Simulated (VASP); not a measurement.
# AlN (P6_3mc) in VASP: relaxation of cell and atoms with HSE06

Aim: the relaxation of cell and atoms of AlN with HSE06.

Program: VASP 6.6.1. These are calculated values, not measurements. Logs are shortened: lines on timing, memory, paths and dates and some standing lists are left out, and cuts for length are marked.

### 1 The cell of the first run

The structure is hexagonal, space group P6_3mc (No. 186). Conventional cell: a = 3.107 Å, b = 3.107 Å, c = 4.979 Å, α = 90.00°, β = 90.00°, γ = 120.00°. Al (site symmetry 3m) has 4 N at 1.89 to 1.90 Å within 2.5 Å. Within 2.5 Å of N (site symmetry 3m) lie 4 Al at 1.89 to 1.90 Å.

### 2 Relaxation of cell and atoms, HSE06

Contents of POSCAR:

```
AlN
1.0
    3.1066937601      0.0000000000      0.0000000000
   -1.5533468801      2.6904757181      0.0000000000
    0.0000000000      0.0000000000      4.9785915499
Al N
2 2
Direct
    0.3333333333      0.6666666667     -0.0032954728
    0.6666666667      0.3333333333      0.4967045272
    0.3333333333      0.6666666667      0.3782954728
    0.6666666667      0.3333333333      0.8782954728
```

Contents of INCAR.step1:

```
SYSTEM = AlN
  PREC = Accurate
  ENCUT = 600
  EDIFF = 1E-5
  ISMEAR = -1
  SIGMA = 0.02
  LREAL = .False.
  LASPH = .True.
  NELM = 80
  ALGO = Normal
  LWAVE = .True.
  LCHARG = .False.
  GGA = PE
  NBANDS = 16
  KPAR = 4
```

Contents of INCAR.step2:

```
SYSTEM = AlN
  PREC = Accurate
  ENCUT = 600
  EDIFF = 1E-7
  ISMEAR = -1
  SIGMA = 0.02
  LREAL = .False.
  LASPH = .True.
  NELM = 80
  ALGO = Normal
  ISIF = 3
  LWAVE = .False.
  LCHARG = .False.
  GGA = PE
  LHFCALC = .True.
  HFSCREEN = 0.2079
  PRECFOCK = Normal
  IBRION = 2
  NSW = 80
  EDIFFG = -0.005
  ISTART = 1
  KPAR = 4
```

Contents of KPOINTS:

```
Automatic mesh
0
Gamma
  6 6 4
  0 0 0
```

Potentials or basis: VASP PAW PBE potentials, release 64 (Al, N).

Command:

```sh
> cat potpaw_PBE.64/Al/POTCAR potpaw_PBE.64/N/POTCAR > POTCAR
> cp INCAR.step1 INCAR
> mpirun -np 4 vasp_std > vasp.out
> cp INCAR.step2 INCAR
> mpirun -np 4 vasp_std > vasp.out
```

OUTCAR:

```text
SYSTEM = AlN
   PREC = Accurate
   ENCUT = 600
   EDIFF = 1E-7
   ISMEAR = -1
   LREAL = .False.
   LASPH = .True.
   NELM = 80
   ISIF = 3
   GGA = PE
   LHFCALC = .True.
   HFSCREEN = 0.2079
   PRECFOCK = Normal
   IBRION = 2
   NSW = 80
   EDIFFG = -0.005
   ISTART = 1

 ion  position               nearest neighbor table
   1  0.333  0.667  0.997-   4 1.89   4 1.89   4 1.89   3 1.90   2 3.07   2 3.07   2 3.07   2 3.07
                             2 3.07   2 3.07
   2  0.667  0.333  0.497-   3 1.89   3 1.89   3 1.89   4 1.90   1 3.07   1 3.07   1 3.07   1 3.07
                             1 3.07   1 3.07
   3  0.333  0.667  0.378-   2 1.89   2 1.89   2 1.89   1 1.90
   4  0.667  0.333  0.878-   1 1.89   1 1.89   1 1.89   2 1.90

  LATTYP: Found a hexagonal cell.
 ALAT       =     3.1066937601
 C/A-ratio  =     1.6025369523

  Lattice vectors:

 A1 = (   3.1066937601,   0.0000000000,   0.0000000000)
 A2 = (  -1.5533468801,   2.6904757181,   0.0000000000)
 A3 = (   0.0000000000,   0.0000000000,   4.9785915499)

Analysis of symmetry for initial positions (statically):
=====================================================================
 Subroutine PRICEL returns:
 Original cell was already a primitive cell.

 Routine SETGRP: Setting up the symmetry group for a
 hexagonal supercell.

 Subroutine GETGRP returns: Found 12 space group operations
 (whereof  6 operations were pure point group operations)
 out of a pool of 24 trial point group operations.

The static configuration has the point symmetry C_3v.
 The point group associated with its full space group is C_6v.

Analysis of symmetry for dynamics (positions and initial velocities):
=====================================================================
 Subroutine PRICEL returns:
 Original cell was already a primitive cell.

 Routine SETGRP: Setting up the symmetry group for a
 hexagonal supercell.

 Subroutine GETGRP returns: Found 12 space group operations
 (whereof  6 operations were pure point group operations)
 out of a pool of 24 trial point group operations.

The dynamic configuration has the point symmetry C_3v.
 The point group associated with its full space group is C_6v.

 Subroutine INISYM returns: Found 12 space group operations
 (whereof  6 operations are pure point group operations),
 and found     1 'primitive' translations

[... 94 lines left out ...]
   EDIFF  = 0.1E-06   stopping-criterion for ELM
   LREAL  =      F    real-space projection
   EDIFFG = -.5E-02   stopping-criterion for IOM
   NSW    =     80    number of steps for IOM
   IBRION =      2    ionic relax: 0-MD 1-quasi-New 2-CG
   NFREE  =      1    steps in history (QN), initial steepest desc. (CG)
   ISIF   =      3    stress and relaxation
   ISYM   =      3    0-nonsym 1-usesym 2-fastsym
   POTIM  = 0.5000    time-step for ionic-motion
   TEBEG  =    0.0;   TEEND  =   0.0 temperature during run
   PSTRESS=    0.0 pullay stress
   NELECT =      16.0000    total number of electrons
   NUPDOWN=      -1.0000    fix difference up-down
   EMIN   =  10.00;   EMAX   =-10.00  energy-range for DOS
   EFERMI =   0.00;   METHOD = LEGACY
   ISMEAR =    -1;   SIGMA  =   0.02  broadening in eV -4-tet -1-fermi 0-gaus
   EFERMI_NEDOS =   21; number of points for ismear=-14 and -15
   IALGO  =     38    algorithm
   IMIX   =      1    mixing-type and parameters
     AMIX     =   0.40;   BMIX     =  1.00
     AMIX_MAG =   1.60;   BMIX_MAG =  1.00
  volume/ion in A,a.u.               =      10.40        70.21
  Fermi-wavevector in a.u.,A,eV,Ry     =   1.190429  2.249585 19.281103  1.417121
  Thomas-Fermi vector in A             =   2.326514
   LORBIT       =      0    0 simple, 1 ext, 2 COOP (PROOUT), +10 PAW based schemes
   GGA     = PE    functional components
   LHFCALC =     T    Hartree Fock is set to
   PRECFOCK=normal    Normal, Fast or Accurate (Low or Medium for compatibility)
   ENCUT4O =  -1.0   cutoff for four orbital integrals eV
   NKREDX  =     1    reduce k-point grid by
   NKREDY  =     1    reduce k-point grid by
   NKREDZ  =     1    reduce k-point grid by
   AEXX    =    0.2500 exact exchange contribution
   HFSCREEN=    0.2079 screening length (either q_TF or 0.3 A-1)
   HFSCREENC=   0.2079 screening length for correlation (either q_TF or 0.3 A-1)
   ENCUTFOCK=  -1.0 apply spherical cutoff to Coloumb kernel
   IVDW    =     0    specifies the selected vdW correction
   LEPSILON=     F    determine dielectric tensor
   LRPA    =     F    only Hartree local field effects (RPA)
 conjugate gradient relaxation of ions
 non-spin polarized calculation
  energy-cutoff  :      600.00
  volume of cell :       41.61
 maximum number of plane-waves:      1412
 NGX is ok and might be reduce to    28

--------------------------------------- Ionic step        1  -------------------------------------------

 number of electron      16.0000001 magnetization

 Free energy of the ion-electron system (eV)
  ---------------------------------------------------
  ext. energy  EPLUGINS =         0.00000000
  ---------------------------------------------------
  free energy    TOTEN  =       -34.89487775 eV

  energy without entropy =      -34.89487775  energy(sigma->0) =      -34.89487775

------------------------ aborting loop because EDIFF is reached ----------------------------------------

  FORCE on cell =-STRESS in cart. coord.  units (eV):
  Direction    XX          YY          ZZ          XY          YZ          ZX
  --------------------------------------------------------------------------------------
  -------------------------------------------------------------------------------------
  Total       -0.2016626     -0.2016626     -0.2410934      0.0000000      0.0000000      0.0000000
  in kB       -7.7642913     -7.7642913     -9.2824334      0.0000000      0.0000000      0.0000000
  external PRESSURE =      -8.2703387 kB  Pullay stress =       0.0000000 kB
[... 139 lines left out ...]
--------------------------------------- Ionic step        5  -------------------------------------------

 number of electron      16.0000001 magnetization

 Free energy of the ion-electron system (eV)
  ---------------------------------------------------
  ext. energy  EPLUGINS =         0.00000000
  ---------------------------------------------------
  free energy    TOTEN  =       -34.89532693 eV

  energy without entropy =      -34.89532693  energy(sigma->0) =      -34.89532693

 E-fermi :   5.7380     XC(G=0):  -9.0212

 val. band max:        5.3188413894   @ k =   0.0000   0.0000   0.0000
 cond. band min:      10.9444711639   @ k =   0.0000   0.0000   0.0000
 fundamental gap:      5.6256297745
 Fermi energy:         5.7380399885

 k-point     1 :       0.0000    0.0000    0.0000
  band No.  band energies     occupation
      1     -11.4347      2.00000
      2      -9.1224      2.00000
      3      -1.2261      2.00000
      4       4.3539      2.00000
      5       4.3539      2.00000
      6       5.0798      2.00000
      7       5.0798      2.00000
      8       5.3188      2.00000
      9      10.9445      0.00000
     10      13.5094      0.00000
     11      17.8445      0.00000
     12      18.1365      0.00000
[... 329 lines left out ...]
  FREE ENERGIE OF THE ION-ELECTRON SYSTEM (eV)
  ---------------------------------------------------
  free  energy   TOTEN  =       -34.8953269340 eV

  energy  without entropy=      -34.8953269340  energy(sigma->0) =      -34.89532693

 reached required accuracy - stopping structural energy minimisation
```

Run time: 30 min. Hardware: 4 MPI ranks of Oxide Virtual Turin-like, shared host; peak memory 0.27 GiB.

What came out:

```yaml
Free_energy: -34.8953 eV
Relaxed_volume: 10.36 Å³/atom
Relaxed_cell: a = 3.103 Å, b = 3.103 Å, c = 4.970 Å, α = 90.00°, β = 90.00°, γ = 120.00°
Space_group_after_relaxing_to_0.1_Å: P6_3mc (No. 186)
Energy_gained_by_relaxing: 0.1 meV/atom
Ionic_steps: 5
Pressure_after_relaxing: 0.0 GPa
Largest_force_after_relaxing: 0.004 eV/Å
Band_gap_on_the_k_mesh: 5.63 eV
```

Forces on the atoms (eV/Å):
```
Al   0.000  0.000 -0.004
Al   0.000  0.000 -0.004
N    0.000  0.000  0.004
N    0.000  0.000  0.004
```

The path:
| step | energy change (eV) | largest force (eV/Å) | pressure (GPa) | volume (Å³) |
| --- | --- | --- | --- | --- |
| 1 | 0.0000 | 0.0076 | -0.83 | 41.61 |
| 2 | 0.0000 | 0.0068 | 0.83 | 41.29 |
| 3 | -0.0004 | 0.0072 | 0.01 | 41.45 |
| 4 | -0.0004 | 0.0072 | 0.00 | 41.45 |
| 5 | -0.0004 | 0.0042 | -0.01 | 41.45 |

Final structure:
```
Al N
1.0
     3.10338    0.00000    0.00000
    -1.55169    2.68760    0.00000
     0.00000    0.00000    4.96990
Al N
2 2
Direct
  0.33333 0.66667 0.99660
  0.66667 0.33333 0.49661
  0.33333 0.66667 0.37839
  0.66667 0.33333 0.87840
```

Caveat: the PAW data sets were made with another functional, which shifts forces and pressure a little.
